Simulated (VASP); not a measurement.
## C3N4: relaxation of shape and atoms at fixed volume with PBEsol

Crystal: C3N4.

```
C N
1.0
     2.35383    1.35899    3.36605
    -2.35383    1.35899    3.36605
     0.00000   -2.71797    3.36605
C N
3 4
Direct
  0.49031 0.49031 0.01886
  0.49031 0.01886 0.49031
  0.01886 0.49031 0.49031
  0.66045 0.16970 0.16970
  0.16970 0.16970 0.66045
  0.66568 0.66568 0.66568
  0.16970 0.66045 0.16970
```

| Property | Result |
| --- | --- |
| Program | VASP 6.6.1 |
| Task | relaxation of shape and atoms at fixed volume |
| Functional | PBEsol |
| Potentials or basis | VASP PAW PBE potentials, release 64 (C, N) |
| Cutoff | 600 eV |
| k mesh | 6 × 6 × 6 |
| Occupations | gaussian, width 0.02 eV |
| Spin | no spin polarisation |
| Dipole correction | no |
| Further INCAR settings | ALGO = Normal; EDIFF = 1e-06; IBRION = 2; EDIFFG = -0.01; NSW = 50; ISIF = 4 |

- Energy gained by relaxing: 8.3 meV/atom
- Ionic steps: 7
- Pressure after relaxing: 0.0 GPa
- Largest force after relaxing: 0.006 eV/Å
- Band gap on the k mesh: 1.19 eV

Forces in eV/Å, atoms in the order of the input:
```
C    0.000  0.001  0.000
C    0.001  0.000  0.000
C   -0.001  0.000  0.000
N    0.005  0.003  0.001
N    0.000 -0.006  0.001
N    0.000  0.000 -0.003
N   -0.005  0.003  0.001
```

Stress tensor (GPa, compression positive):
```
 0.02  0.00  0.00
 0.00  0.02  0.00
 0.00  0.00 -0.06
```

The path:
```csv
step,energy change (eV),largest force (eV/Å),pressure (GPa),volume (Å³)
1,0.0000,0.6628,8.52,64.60
2,0.1001,1.8749,-6.88,64.60
3,-0.0380,0.3826,2.93,64.60
4,-0.0521,0.3775,-0.17,64.60
5,-0.0532,0.3067,0.48,64.60
6,-0.0544,0.2748,-0.43,64.60
7,-0.0579,0.0063,-0.01,64.60
```

Final structure:
```yaml
crystal:
  lattice:
    - [2.37890, 1.37346, 3.29548]
    - [-2.37890, 1.37346, 3.29548]
    - [0.00000, -2.74692, 3.29548]
  atoms:
    - { symbol: C, position: [0.49044, 0.49044, 0.01861] }
    - { symbol: C, position: [0.49044, 0.01861, 0.49044] }
    - { symbol: C, position: [0.01861, 0.49044, 0.49044] }
    - { symbol: N, position: [0.66060, 0.16964, 0.16964] }
    - { symbol: N, position: [0.16964, 0.16964, 0.66060] }
    - { symbol: N, position: [0.66563, 0.66563, 0.66563] }
    - { symbol: N, position: [0.16964, 0.66060, 0.16964] }
```

Levels at points of the mesh, in eV from the valence-band top:
```csv
k point,band 12,band 13,band 14,band 15,band 16,band 17,band 18,band 19,band 20
"(0.00, 0.00, 0.00)",-4.08,-4.08,-3.04,0.00,0.00,1.19,1.19,4.15,6.37
"(0.50, 0.00, 0.00)",-4.57,-4.42,-3.15,-2.54,-0.46,2.50,3.59,6.02,6.55
"(0.50, 0.50, 0.00)",-4.45,-3.49,-3.14,-2.13,-0.48,2.05,3.88,6.61,6.87
"(0.50, 0.50, 0.50)",-3.51,-3.51,-2.58,-0.04,-0.04,1.70,1.70,6.20,6.80
```

Run time: 2.2 min on 1 thread of AMD EPYC 9R45 96-Core Processor (Zen 5) (shared host), peak memory 0.19 GiB.

Caveat: the PAW data sets were made with another functional, which shifts forces and pressure a little. A k mesh can miss the band edges.
